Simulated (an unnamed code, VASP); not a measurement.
## Al2O3 in VASP and in the unnamed code

File INCAR:

```
PREC = Accurate
ENCUT = 520
EDIFF = 1E-7
ISMEAR = 0
SIGMA = 0.05
LREAL = False
LASPH = True
NELM = 80
ALGO = Normal
ISIF = 2
LWAVE = False
LCHARG = False
GGA = PS
NBANDS = 35
```

Contents of KPOINTS:

```
Automatic mesh
0
Gamma
  6 6 6
```

File POSCAR:

```
Al2O3
1.0
    2.2459200283      1.2966825329      4.8983515818
   -2.2459200283      1.2966825329      4.8983515818
    0.0000000000     -2.5933650659      4.8983515818
Al O
4 6
Direct
    0.8405082487      0.8405082487      0.8405082487
    0.6594917513      0.6594917513      0.6594917513
    0.1594917513      0.1594917513      0.1594917513
    0.3405082487      0.3405082487      0.3405082487
    0.0558571577      0.4441428423      0.7500000000
    0.7500000000      0.0558571577      0.4441428423
    0.4441428423      0.7500000000      0.0558571577
    0.9441428423      0.5558571577      0.2500000000
    0.2500000000      0.9441428423      0.5558571577
    0.5558571577      0.2500000000      0.9441428423
```

Input for the unnamed code:

```yaml
crystal:
  lattice:
    - [2.2459200283, 1.2966825329, 4.8983515818]
    - [-2.2459200283, 1.2966825329, 4.8983515818]
    - [0.0, -2.5933650659, 4.8983515818]
  atoms:
    - { symbol: Al, position: [0.8405082487, 0.8405082487, 0.8405082487] }
    - { symbol: Al, position: [0.6594917513, 0.6594917513, 0.6594917513] }
    - { symbol: Al, position: [0.1594917513, 0.1594917513, 0.1594917513] }
    - { symbol: Al, position: [0.3405082487, 0.3405082487, 0.3405082487] }
    - { symbol: O, position: [0.0558571577, 0.4441428423, 0.75] }
    - { symbol: O, position: [0.75, 0.0558571577, 0.4441428423] }
    - { symbol: O, position: [0.4441428423, 0.75, 0.0558571577] }
    - { symbol: O, position: [0.9441428423, 0.5558571577, 0.25] }
    - { symbol: O, position: [0.25, 0.9441428423, 0.5558571577] }
    - { symbol: O, position: [0.5558571577, 0.25, 0.9441428423] }
basis:
  ecutwfc: 520.0
kpoints:
  mp_grid: { grid: [6, 6, 6] }
hamiltonian:
  xc: pbesol
  pseudopotentials: { kind: paw, paw: { folder: soft_1 } }
scf:
  occupations: { method: gaussian, width: 0.05 }
output:
  forces: true
  stress: true
  eigenvalues: true
```

Alike in both runs: task single point; functional PBEsol; k mesh 6 × 6 × 6; occupations gaussian, width 0.05 eV; no spin polarisation.

```csv
,VASP,unnamed code
version,VASP 6.6.1,unnamed code
potentials or method,"VASP PAW PBE potentials, release 64 (Al, O)","scalar-relativistic, plane waves, PAW"
plane-wave cutoff (eV),520,520
valence electrons in the cell,48,48
```

VASP gave:

| Item | Value |
| --- | --- |
| gap on the k mesh at the Fermi level (eV) | 4.49 |
| least direct gap on the mesh (eV) | 4.49 |
| pressure (GPa) | 3.5 |
| traceless stress, the component that is largest in VASP (GPa) | -51.10 |
| rms of the force components (eV/Å) | 0.791 |

Problem. What did the unnamed code give for the same quantities?

Solution. gap on the k mesh at the Fermi level (eV): 4.50; least direct gap on the mesh (eV): 4.50; pressure (GPa): 3.3; traceless stress, the component that is largest in VASP (GPa): -51.13; rms of the force components (eV/Å): 0.781.

VASP's potentials were made for PBE, not for PBEsol, and the unnamed code warns of the same on its side. Atom by atom the forces differ by 0.011 eV/Å (rms over components). The functional is the same, so the differences come from potentials, cutoffs and numerics.

Time and hardware:

- unnamed code: 7.4 s of wall time on 2 threads of an Arm Neoverse N1, started by `dft run input.yaml --threads 2 --pin off --max-ram 4096MiB --backend cpu --events-out ev --progress --plain --runs-dir out`.

Each run was timed once on a host shared with other jobs, which can slow it. A run may also have computed things that aren't shown. The unnamed code was a development build. These times show the scale of the cost.
